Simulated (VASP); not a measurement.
A run of VASP 6.6.1 is set up as follows.

File INCAR:

```
ALGO = Normal
EDIFF = 1E-6
ENCUT = 500
GGA = PS
GGA_COMPAT = False
ISIF = 2
ISMEAR = -1
LASPH = True
LCHARG = True
LELF = True
LREAL = False
LVHAR = True
LWAVE = False
NBANDS = 16
NELM = 120
PREC = Accurate
SIGMA = 0.1
```

Contents of KPOINTS:

```
k-points
0
Gamma
  10 10 10
```

POSCAR

```
ZrS
1.0
    0.0000000000      2.6250000000      2.6250000000
    2.6250000000      0.0000000000      2.6250000000
    2.6250000000      2.6250000000      0.0000000000
Zr S
1 1
Direct
    0.0000000000      0.0000000000      0.0000000000
    0.5000000000      0.5000000000      0.5000000000
```

Potentials or basis: VASP PAW PBE potentials, release 64 (Zr_sv, S).

Launch:

```console
$ cat potpaw_PBE.64/Zr_sv/POTCAR potpaw_PBE.64/S/POTCAR > POTCAR
$ mpirun -np 1 vasp_std > vasp.out
```

What does it give for the band gap on the k mesh?

Zero (bands 9 and 10 overlap by 2.82 eV).

What does it give for the pressure?

-6.2 GPa.

Caveat: the cell stands under tension; the PAW data sets were made with another functional, which shifts forces and pressure a little.

Time and hardware: the PBEsol single point behind this (2 atoms in its input) took 28 s on one MPI rank of Intel Xeon 8481C. The host was shared with other jobs.
